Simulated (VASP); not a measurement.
Runs of VASP 6.6.1 on K2TaCl6. The structure is that of space group Fm-3m (No. 225), or close to it. The cells are those of the table. 

```tsv
cell	gap on the mesh (eV)	pressure (GPa)	largest force (eV/Å)
a = 7.339 Å, angles 60.0°, 9 atoms	none	-4.3	1.05
a = 7.066 Å, angles 60.0°, 9 atoms	none	(a)	0.01
a = 7.250 Å, angles 60.0°, 9 atoms	none	-3.4	0.75
a = 6.873 Å, angles 60.0°, 9 atoms	none	3.2	1.02
a = 6.772 Å, angles 60.0°, 9 atoms	none	6.0	1.67
a = 6.971 Å, angles 60.0°, 9 atoms	none	1.0	0.46
a = 7.159 Å, angles 60.0°, 9 atoms	none	(b)	0.41
```

Alike in all rows: task single point; level PBEsol; potentials or basis VASP PAW PBE potentials, release 64 (K_sv, Ta_pv, Cl); no spin polarisation; k mesh 5 × 5 × 5; cutoff (eV) 520; smearing methfessel-paxton 0.05 eV.

**Question.** Fill in the values left out.

**Answer.** (a) -0.8; (b) -2.3.

Caveats: the PAW data sets were made with another functional, which shifts forces and pressure a little; spin-orbit coupling is left out, which moves the levels of the heavy elements; an odd number of electrons without spin polarisation forces a metal; a magnetic or distorted state may lie lower; the cell stands under tension (at least some runs); the cell stands under pressure (at least some runs).

A k mesh can miss the band edges, and the runs leave out spin-orbit coupling on Ta.

A gap of «none» marks levels without a gap at the run's occupations.

Run times: 7 timed runs behind this (PBEsol single point; inputs of 9 atoms) took 84 s to 2.7 min of wall time each (median 1.9 min), on one MPI rank of Intel Xeon Platinum 8488C (Sapphire Rapids). Launch command: `mpirun -np 1 vasp_std > vasp.out`. The hosts were shared, so the times are rough.
